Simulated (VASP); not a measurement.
# Bi2Se5 (P4/mmm) in VASP: single point with PBE

Aim: the single point of Bi2Se5 with PBE.

Program: VASP 6.6.1. These are calculated values, not measurements. Logs are shortened: lines on timing, memory, paths and dates and some standing lists are left out, and cuts for length are marked.

## 1. The cell of the first run

The structure is tetragonal, space group P4/mmm (No. 123). Conventional cell: a = 5.814 Å, b = 5.814 Å, c = 7.271 Å, α = 90.00°, β = 90.00°, γ = 90.00°. Bi (site symmetry mmm) has 8 Se at 2.91 to 3.82 Å within 3.9 Å. Within 3.1 Å of Se (site symmetry 4mm) lie 2 Se at 2.32 to 2.48 Å. Se (site symmetry 4/mmm) has 10 Se at 3.64 to 4.27 Å and 8 Bi at 4.65 Å within 4.8 Å. Within 3.8 Å of Se (site symmetry 4/mmm) lie 4 Bi at 2.91 Å and 2 Se at 3.64 Å. Se (site symmetry 4/mmm) has 2 Se at 2.48 Å and 4 Bi at 2.91 Å within 3.3 Å.

The cell was generated, and may not be a known phase.

## 2. Single point, PBE

INCAR reads:

```
PREC = Accurate
ENCUT = 500
EDIFF = 1E-6
ISMEAR = 0
SIGMA = 0.15
LREAL = F
LASPH = T
NELM = 120
ALGO = Normal
ISIF = 2
LWAVE = F
LCHARG = F
GGA = PE
NBANDS = 39
GGA_COMPAT = F
```

KPOINTS reads:

```
Automatic mesh
0
Gamma
  3 3 2
```

POSCAR reads:

```
Bi2Se5
1.0
    5.8139612567      0.0000000000      0.0000000000
    0.0000000000      5.8139612567      0.0000000000
    0.0000000000      0.0000000000      7.2712068350
Bi Se
2 5
Direct
    0.0000000000      0.5000000000      0.5000000000
    0.5000000000      0.0000000000      0.5000000000
    0.0000000000      0.0000000000      0.8406233907
    0.0000000000      0.0000000000      0.1593766093
    0.5000000000      0.5000000000      0.0000000000
    0.5000000000      0.5000000000      0.5000000000
    0.0000000000      0.0000000000      0.5000000000
```

Potentials or basis: VASP PAW PBE potentials, release 64 (Bi_d, Se).

Run with:

```sh
$ cat potpaw_PBE.64/Bi_d/POTCAR potpaw_PBE.64/Se/POTCAR > POTCAR
$ mpirun -np 1 vasp_std > vasp.out
```

OUTCAR:

```text
PREC = Accurate
   ENCUT = 500
   EDIFF = 1E-6
   ISMEAR = 0
   LREAL = F
   LASPH = T
   NELM = 120
   ISIF = 2
   GGA = PE

 ion  position               nearest neighbor table
   1  0.000  0.500  0.500-   6 2.91   7 2.91   7 2.91   6 2.91
   2  0.500  0.000  0.500-   6 2.91   7 2.91   6 2.91   7 2.91
   3  0.000  0.000  0.841-   4 2.32   7 2.48
   4  0.000  0.000  0.159-   3 2.32   7 2.48
   5  0.500  0.500  0.000-
   6  0.500  0.500  0.500-   1 2.91   2 2.91   2 2.91   1 2.91
   7  0.000  0.000  0.500-   3 2.48   4 2.48   1 2.91   2 2.91   1 2.91   2 2.91

  LATTYP: Found a simple tetragonal cell.
 ALAT       =     5.8139612567
 C/A-ratio  =     1.2506459046

  Lattice vectors:

 A1 = (   5.8139612567,   0.0000000000,   0.0000000000)
 A2 = (   0.0000000000,   5.8139612567,   0.0000000000)
 A3 = (   0.0000000000,   0.0000000000,   7.2712068350)

Analysis of symmetry for initial positions (statically):
=====================================================================
 Subroutine PRICEL returns:
 Original cell was already a primitive cell.

 Routine SETGRP: Setting up the symmetry group for a
 simple tetragonal supercell.

 Subroutine GETGRP returns: Found 16 space group operations
 (whereof 16 operations were pure point group operations)
 out of a pool of 16 trial point group operations.

The static configuration has the point symmetry D_4h.

Analysis of symmetry for dynamics (positions and initial velocities):
=====================================================================
 Subroutine PRICEL returns:
 Original cell was already a primitive cell.

 Routine SETGRP: Setting up the symmetry group for a
 simple tetragonal supercell.

 Subroutine GETGRP returns: Found 16 space group operations
 (whereof 16 operations were pure point group operations)
 out of a pool of 16 trial point group operations.

The dynamic configuration has the point symmetry D_4h.

 Subroutine INISYM returns: Found 16 space group operations
 (whereof 16 operations are pure point group operations),
 and found     1 'primitive' translations

----------------------------------------------------------------------------------------

                                     Primitive cell

  volume of cell :     245.7824

  direct lattice vectors                    reciprocal lattice vectors
     5.813961257  0.000000000  0.000000000     0.171999770  0.000000000  0.000000000
     0.000000000  5.813961257  0.000000000     0.000000000  0.171999770  0.000000000
     0.000000000  0.000000000  7.271206835     0.000000000  0.000000000  0.137528752

  length of vectors
     5.813961257  5.813961257  7.271206835     0.171999770  0.171999770  0.137528752

  position of ions in fractional coordinates (direct lattice)
     0.000000000  0.500000000  0.500000000
     0.500000000  0.000000000  0.500000000
     0.000000000  0.000000000  0.840623391
     0.000000000  0.000000000  0.159376609
     0.500000000  0.500000000  0.000000000
     0.500000000  0.500000000  0.500000000
     0.000000000  0.000000000  0.500000000

  ion indices of the primitive-cell ions
   primitive index   ion index
                 1           1
                 2           2
                 3           3
                 4           4
                 5           5
                 6           6
                 7           7

----------------------------------------------------------------------------------------

 KPOINTS: Automatic mesh

Automatic generation of k-mesh.
 Grid dimensions read from file:
 generate k-points for:    3    3    2

 Generating k-lattice:

  Cartesian coordinates                     Fractional coordinates (reciprocal lattice)
     0.057333257  0.000000000  0.000000000     0.333333333  0.000000000  0.000000000
     0.000000000  0.057333257  0.000000000     0.000000000  0.333333333  0.000000000
     0.000000000  0.000000000  0.068764376     0.000000000  0.000000000  0.500000000

  Length of vectors
     0.057333257  0.057333257  0.068764376

  Shift w.r.t. Gamma in fractional coordinates (k-lattice)
     0.000000000  0.000000000  0.000000000

 Subroutine IBZKPT returns following result:
 ===========================================

 Found      6 irreducible k-points:

 Following reciprocal coordinates:
            Coordinates               Weight
  0.000000  0.000000  0.000000      1.000000
  0.333333  0.000000  0.000000      4.000000
  0.333333  0.333333  0.000000      4.000000
  0.000000  0.000000  0.500000      1.000000
  0.333333  0.000000  0.500000      4.000000
  0.333333  0.333333  0.500000      4.000000
   k-points           NKPTS =      6   k-points in BZ     NKDIM =      6   number of bands    NBANDS=     39
   number of dos      NEDOS =    301   number of ions     NIONS =      7
   total plane-waves  NPLWV =  95256
   dimension x,y,z NGX =    42 NGY =   42 NGZ =   54
   dimension x,y,z NGXF=    84 NGYF=   84 NGZF=  108
   ions per type =               2   5
   NGX,Y,Z   is equivalent  to a cutoff of  12.01, 12.01, 12.35 a.u.
   NGXF,Y,Z  is equivalent  to a cutoff of  24.02, 24.02, 24.69 a.u.
 SYSTEM =  unknown system
   PREC   = accura    normal or accurate (medium, high low for compatibility)
   ISTART =      0    job   : 0-new  1-cont  2-samecut
   ICHARG =      2    charge: 1-file 2-atom 10-const
   ISPIN  =      1    spin polarized calculation?
   LNONCOLLINEAR =      F non collinear calculations
   LSORBIT =      F    spin-orbit coupling
   LASPH  =      T    aspherical Exc in radial PAW
   ENCUT  =  500.0 eV  36.75 Ry    6.06 a.u.  10.60 10.60 13.26*2*pi/ulx,y,z
   NELM   =    120;   NELMIN=  2; NELMDL= -5     # of ELM steps
   EDIFF  = 0.1E-05   stopping-criterion for ELM
   LREAL  =      F    real-space projection
   EDIFFG = 0.1E-04   stopping-criterion for IOM
   NSW    =      0    number of steps for IOM
   IBRION =     -1    ionic relax: 0-MD 1-quasi-New 2-CG
   NFREE  =      0    steps in history (QN), initial steepest desc. (CG)
   ISIF   =      2    stress and relaxation
   ISYM   =      2    0-nonsym 1-usesym 2-fastsym
   POTIM  = 0.5000    time-step for ionic-motion
   TEBEG  =    0.0;   TEEND  =   0.0 temperature during run
   PSTRESS=    0.0 pullay stress
   NELECT =      60.0000    total number of electrons
   NUPDOWN=      -1.0000    fix difference up-down
   EMIN   =  10.00;   EMAX   =-10.00  energy-range for DOS
   EFERMI =   0.00;   METHOD = LEGACY
   ISMEAR =     0;   SIGMA  =   0.15  broadening in eV -4-tet -1-fermi 0-gaus
   EFERMI_NEDOS =   21; number of points for ismear=-14 and -15
   IALGO  =     38    algorithm
   IMIX   =      4    mixing-type and parameters
     AMIX     =   0.40;   BMIX     =  1.00
     AMIX_MAG =   1.60;   BMIX_MAG =  1.00
  volume/ion in A,a.u.               =      35.11       236.95
  Fermi-wavevector in a.u.,A,eV,Ry     =   1.023156  1.933484 14.243222  1.046847
  Thomas-Fermi vector in A             =   2.156874
   LORBIT       =      0    0 simple, 1 ext, 2 COOP (PROOUT), +10 PAW based schemes
   GGA     = PE    functional components
   LHFCALC =     F    Hartree Fock is set to
   AEXX    =    0.0000 exact exchange contribution
   IVDW    =     0    specifies the selected vdW correction
   LEPSILON=     F    determine dielectric tensor
   LRPA    =     F    only Hartree local field effects (RPA)
 non-spin polarized calculation
 Gauss-broadening in eV      SIGMA  =   0.15
  energy-cutoff  :      500.00
  volume of cell :      245.78
 maximum number of plane-waves:      6282
 NGX is ok and might be reduce to    42

 number of electron      59.9999996 magnetization

 Free energy of the ion-electron system (eV)
  ---------------------------------------------------
  ext. energy  EPLUGINS =         0.00000000
  ---------------------------------------------------
  free energy    TOTEN  =       -21.39196414 eV

  energy without entropy =      -21.24280423  energy(sigma->0) =      -21.31738418

 E-fermi :   2.4780     XC(G=0):  -8.2410

 val. band max:        2.4751554772   @ k =   0.3333   0.0000   0.5000
 cond. band min:       2.4849221381   @ k =   0.3333   0.3333   0.5000
 fundamental gap:      0.0097666609
 Fermi energy:         2.4779749120

 k-point     1 :       0.0000    0.0000    0.0000
  band No.  band energies     occupation
      1     -21.4131      2.00000
      2     -21.3759      2.00000
      3     -21.3648      2.00000
      4     -21.3328      2.00000
      5     -21.2102      2.00000
      6     -21.2102      2.00000
[... 31 lines left out ...]
     38       7.3760      0.00000
     39       7.3780      0.00000

 k-point     2 :       0.3333    0.0000    0.0000
  band No.  band energies     occupation
      1     -21.3984      2.00000
      2     -21.3742      2.00000
      3     -21.3654      2.00000
      4     -21.3439      2.00000
      5     -21.2103      2.00000
      6     -21.2099      2.00000
[... 31 lines left out ...]
     38       7.6851      0.00000
     39       7.7734      0.00000

 k-point     3 :       0.3333    0.3333    0.0000
  band No.  band energies     occupation
      1     -21.3896      2.00000
      2     -21.3775      2.00000
      3     -21.3609      2.00000
      4     -21.3502      2.00000
      5     -21.2136      2.00000
      6     -21.2068      2.00000
[... 31 lines left out ...]
     38       8.2405      0.00000
     39       8.6767      0.00000

 k-point     4 :       0.0000    0.0000    0.5000
  band No.  band energies     occupation
      1     -21.4131      2.00000
      2     -21.3759      2.00000
      3     -21.3648      2.00000
      4     -21.3328      2.00000
      5     -21.2102      2.00000
      6     -21.2102      2.00000
[... 31 lines left out ...]
     38       7.3722      0.00000
     39       7.3724      0.00000

 k-point     5 :       0.3333    0.0000    0.5000
  band No.  band energies     occupation
      1     -21.3984      2.00000
      2     -21.3742      2.00000
      3     -21.3654      2.00000
      4     -21.3439      2.00000
      5     -21.2103      2.00000
      6     -21.2099      2.00000
[... 31 lines left out ...]
     38       6.6789      0.00000
     39       7.6405      0.00000

 k-point     6 :       0.3333    0.3333    0.5000
  band No.  band energies     occupation
      1     -21.3896      2.00000
      2     -21.3775      2.00000
      3     -21.3609      2.00000
      4     -21.3501      2.00000
      5     -21.2136      2.00000
      6     -21.2068      2.00000
[... 31 lines left out ...]
     38       5.4770      0.00000
     39       8.0785      0.00000

------------------------ aborting loop because EDIFF is reached ----------------------------------------

  FORCE on cell =-STRESS in cart. coord.  units (eV):
  Direction    XX          YY          ZZ          XY          YZ          ZX
  --------------------------------------------------------------------------------------
  -------------------------------------------------------------------------------------
  Total        1.0236571      1.0236571     -0.5735206      0.0000000     -0.0000000      0.0000000
  in kB        6.6728956      6.6728956     -3.7385989      0.0000000     -0.0000000      0.0000000
  external PRESSURE =       3.2023974 kB  Pullay stress =       0.0000000 kB

 VOLUME and BASIS-vectors are now :
 -----------------------------------------------------------------------------
  energy-cutoff  :      500.00
  volume of cell :      245.78
      direct lattice vectors                 reciprocal lattice vectors
     5.813961257  0.000000000  0.000000000     0.171999770  0.000000000  0.000000000
     0.000000000  5.813961257  0.000000000     0.000000000  0.171999770  0.000000000
     0.000000000  0.000000000  7.271206835     0.000000000  0.000000000  0.137528752

 POSITION                                       TOTAL-FORCE (eV/Angst)
 -----------------------------------------------------------------------------------
      0.00000      2.90698      3.63560         0.000000     -0.000000      0.000000
      2.90698      0.00000      3.63560         0.000000     -0.000000      0.000000
      0.00000      0.00000      6.11235         0.000000     -0.000000      0.037804
      0.00000      0.00000      1.15886        -0.000000      0.000000     -0.037804
      2.90698      2.90698      0.00000         0.000000     -0.000000      0.000000
      2.90698      2.90698      3.63560         0.000000     -0.000000      0.000000
      0.00000      0.00000      3.63560         0.000000     -0.000000      0.000000
 -----------------------------------------------------------------------------------
    total drift:                                0.000000     -0.000000     -0.000000

  FREE ENERGIE OF THE ION-ELECTRON SYSTEM (eV)
  ---------------------------------------------------
  free  energy   TOTEN  =       -21.3919641393 eV

  energy  without entropy=      -21.2428042285  energy(sigma->0) =      -21.31738418
```

It took 1.7 min on 1 thread of Intel Xeon 8481C, shared host; peak memory 0.31 GiB.

What came out:

- Free energy: -21.3920 eV
- Pressure: 0.3 GPa
- Largest force: 0.038 eV/Å
- Band gap on the k mesh: zero (bands 30 and 31 overlap by 0.27 eV)

Forces on the atoms (eV/Å):
```
Bi   0.000  0.000  0.000
Bi   0.000  0.000  0.000
Se   0.000  0.000  0.038
Se   0.000  0.000 -0.038
Se   0.000  0.000  0.000
Se   0.000  0.000  0.000
Se   0.000  0.000  0.000
```

Caveat: the k points lie up to 0.43 Å⁻¹ apart; spin-orbit coupling is left out, which moves the levels of the heavy elements.
